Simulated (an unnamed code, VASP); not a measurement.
**N in VASP and in the unnamed code**

```
CELL_PARAMETERS angstrom
1.42365 0.82194 2.67962
-1.42365 0.82194 2.67962
0.00000 -1.64389 2.67962
ATOMIC_POSITIONS crystal
N 0.25145 0.25145 0.25145
N 0.74855 0.74855 0.74855
```

Alike in both runs: task single point; functional PBE; k mesh 18 × 18 × 18; occupations gaussian, width 0.1 eV; no spin polarisation.

|  | VASP | unnamed code |
| --- | --- | --- |
| version | VASP 6.6.1 | unnamed code |
| potentials or method | VASP PAW PBE potentials, release 64 (N) | scalar-relativistic, plane waves, PAW |
| plane-wave cutoff (eV) | 600 | 420 |
| valence electrons in the cell | 10 | 10 |

The unnamed code gave:

| Property | Result |
| --- | --- |
| gap on the k mesh at the Fermi level (eV) | none |
| pressure (GPa) | -36.4 |
| traceless stress, the component that is largest in VASP (GPa) | -20.88 |
| rms of the force components (eV/Å) | 0.590 |

**Question.** Which values does VASP return?

**Answer.** gap on the k mesh at the Fermi level (eV): none; pressure (GPa): -36.8; traceless stress, the component that is largest in VASP (GPa): -20.88; rms of the force components (eV/Å): 0.588.

Atom by atom the forces differ by 0.002 eV/Å (rms over components). A gap of «none» marks a metal or a gap that the smearing closes. Both programs put the cell under strong tension, so it lies far from rest at this level. The functional is the same, so the differences come from potentials, cutoffs and numerics.

Noted on VASP's run: the cell as given lies far from equilibrium.

Time and hardware:

|  | VASP | unnamed code |
| --- | --- | --- |
| wall time | not given | 12 s |
| run on | 1 core | 1 thread |
| processor | Intel Xeon 8259CL | not recorded |
| launch command | `mpirun -np 1 vasp_std > vasp.out` | `dft run input.yaml --threads 1 --pin off --max-ram 1331MiB --backend cpu --events-out ev --progress --plain --runs-dir out` |

Each time is that of a single run on a shared host, so it is rough. A run may also have computed things that aren't shown. The unnamed code was a development build.
